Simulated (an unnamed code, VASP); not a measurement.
## Two plane-wave programs on Sc2Ga4S

```
Sc Ga S
1.0
     4.11763    0.00000    0.00000
    -2.05881    3.56597    0.00000
     0.00000    0.00000    9.44627
Sc Ga S
2 4 1
Cartesian
  0.0000 2.3773 1.3183
  2.0588 1.1887 8.1280
  0.0000 0.0000 5.9894
  0.0000 2.3773 6.5870
  -2.0588 3.5660 3.4569
  2.0588 1.1887 2.8593
  2.0588 3.5660 0.0000
```

Alike in both runs: task single point; functional PBE; k mesh 6 × 6 × 4; occupations gaussian, width 0.2 eV; no spin polarisation.

|  | VASP | unnamed code |
| --- | --- | --- |
| version | VASP 6.6.1 | unnamed code |
| potentials or method | VASP PAW PBE potentials, release 64 (Sc_sv, Ga_d, S) | scalar-relativistic, plane waves, PAW |
| plane-wave cutoff (eV) | 520 | 420 |
| valence electrons in the cell | 80 | 80 |

|  | VASP | unnamed code | unnamed code less VASP |
| --- | --- | --- | --- |
| gap on the k mesh at the Fermi level (eV) | none | none | - |
| pressure (GPa) | 0.2 | 0.0 | -0.15 |
| traceless stress, the component that is largest in VASP (GPa) | 0.10 | 0.15 | +0.047 |
| rms of the force components (eV/Å) | 0.007 | 0.008 | +0.0006 |

Atom by atom the forces differ by 0.001 eV/Å (rms over components). A gap of «none» marks a metal or a gap that the smearing closes.

How long it took:

- unnamed code: 14 s of wall time on 1 thread of an Intel Xeon Platinum 8488C (Sapphire Rapids), started by `dft run input.yaml --threads 1 --pin off --max-ram 2560MiB --backend cpu --events-out ev --progress --plain --runs-dir out`.

Each run was timed once on a host shared with other jobs, which can slow it. A time includes anything else that the run computed. The unnamed code was a development build. These times show the scale of the cost.
